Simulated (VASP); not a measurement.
Runs of VASP 6.6.1 on Eu. The structure is that of space group Pm-3m (No. 221), or close to it. The cells are those of the table. This isn't the form of Eu at room conditions, which is bcc.

```csv
task,level,spin,cell,cutoff (eV),gap on the mesh (eV),pressure (GPa),moment (μB)
relaxation of cell and atoms,PBE,"collinear, ferromagnetic start","relaxed from a = 3.220 Å, 1 atom",600,none,0.0,7.18
electric field gradients,LDA,"collinear, ferromagnetic start","a = 3.493 Å, 1 atom",520,none,-2.7,7.22
single point,PBE,"collinear, ferromagnetic start","a = 3.493 Å, 1 atom",520,none,-0.2,7.19
electric field gradients,r2SCAN,"collinear, ferromagnetic start","a = 3.493 Å, 1 atom",520,none,(a),7.18
single point,PBE,"non-collinear, typed start, SOC","a = 3.493 Å, 1 atom",520,-,(b),7.14
```

Alike in all rows: potentials or basis VASP PAW PBE potentials, release 64 (Eu); k mesh 11 × 11 × 11; smearing fermi-dirac 0.05 eV.

Question: Fill in the values left out.

Answer: (a) -0.6; (b) -0.4.

Caveats: semilocal functionals describe open f shells poorly, which spoils levels, moments and volumes; spin-orbit coupling is left out, which moves the levels of the heavy elements (at least some runs); the PAW data sets were made with another functional, which shifts forces and pressure a little (at least some runs).

A k mesh can miss the band edges, and rows without SOC leave out spin-orbit coupling on Eu.

A gap of «none» marks levels without a gap at the run's occupations.

Cost: 5 timed runs behind this needed 50 s to 9.2 min of wall time each (median 4 min), on one MPI rank of Intel Xeon 6975P-C (Granite Rapids). Among them: PBE single point, 56 s; PBE single point with spin-orbit coupling, 8.7 min; PBE cell relaxation, 9.2 min. Launch command of the longest: `mpirun -np 1 vasp_std > vasp.out`. Each time covers all that its run computed. The hosts were shared with other jobs, which can slow a run.
